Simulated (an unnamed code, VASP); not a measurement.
# Two plane-wave programs on TePtS

```xyz
3
Lattice="3.9005 0.0000 0.0000 -1.9503 3.3780 0.0000 0.0000 0.0000 30.5757" Properties=species:S:1:pos:R:3 pbc="T T T"
Pt    0.0000    2.2520    8.9868
S     1.9503    1.1260   10.3084
Te    1.9503    1.1260    7.7048
```

Change from the starting cell: hydrostatic strain +1.0%.

Alike in both runs: task single point; functional HSE06; k mesh 6 × 6 × 1; no spin polarisation.

```csv
,VASP,unnamed code
version,VASP 6.6.1,unnamed code
potentials or method,"VASP PAW PBE potentials, release 64 (Pt, S, Te)","plane waves, PAW"
plane-wave cutoff (eV),520,420
occupations,"gaussian, width 0.01 eV",fixed
valence electrons in the cell,22,40
```

|  | VASP | unnamed code | unnamed code less VASP |
| --- | --- | --- | --- |
| gap on the k mesh at the Fermi level (eV) | 0.97 | 0.99 | +0.018 |
| rms of the force components (eV/Å) | 0.204 | 0.167 | -0.0370 |

Atom by atom the forces differ by 0.043 eV/Å (rms over components). VASP's potentials hold 22 valence electrons a cell and the unnamed code's 40, so a difference there can come from the potentials and not from the codes. The unnamed code's warnings: stress exchange threshold loose, stress scf threshold loose, xc potential rough in thin density.

Neither program's run includes spin-orbit coupling.

Cost of the runs:

|  | VASP | unnamed code |
| --- | --- | --- |
| wall time | not given | 170 s |
| run on | 1 core | 4 threads |
| processor | Intel Xeon 8259CL | Arm Neoverse V2 |
| launch command | `mpirun -np 1 vasp_std > vasp.out` | `dft run input.yaml --threads 4 --pin off --max-ram 5529MiB --backend cpu --events-out ev --progress --plain --runs-dir out` |

Each run was timed once on a shared host, so it is rough. A run may also have computed things that aren't shown. The unnamed code was a development build.
